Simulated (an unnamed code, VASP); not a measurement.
# One calculation of Hg3P2, two programs

```
Hg P
1.0
     4.29201    0.00000    0.00000
     0.00000    5.93542    0.00000
     0.00000    0.00000    6.06010
Hg P
3 2
Direct
  0.00000 0.00000 0.50000
  0.00000 0.50000 0.00000
  0.00000 0.00000 0.00000
  0.50000 0.50000 0.50000
  0.00000 0.50000 0.50000
```

Change from the starting cell: species swapped into the Zr3Cd2 type (Pmmm, No. 47).

Alike in both runs: functional PBE; k mesh 8 × 8 × 6; occupations gaussian, width 0.1 eV; no spin polarisation.

The unnamed code relaxed the structure, and its values are those at the end. VASP's run is a single point on that final structure, the one shown.

|  | VASP | unnamed code |
| --- | --- | --- |
| version | VASP 6.6.1 | unnamed code |
| potentials or method | VASP PAW PBE potentials, release 64 (Hg_sv_GW, P) | scalar-relativistic, plane waves, PAW |
| plane-wave cutoff (eV) | 550 | 420 |
| valence electrons in the cell | 70 | 70 |

|  | VASP | unnamed code | unnamed code less VASP |
| --- | --- | --- | --- |
| gap on the k mesh at the Fermi level (eV) | none | none | - |
| pressure (GPa) | -0.2 | 0.0 | +0.19 |

A gap of «none» marks a metal or a gap that the smearing closes.

Neither program's run includes spin-orbit coupling.

Run times:

- unnamed code: 9.1 min of wall time on 1 thread of an Arm Neoverse V1, started by `dft run input.yaml --threads 1 --pin off --max-ram 2560MiB --backend cpu --events-out ev --progress --plain --runs-dir out`.

Each run was timed once on a shared host, so it is rough. The unnamed code's time covers its whole relaxation, of 13 steps. The unnamed code was a development build. These times show the scale of the cost.
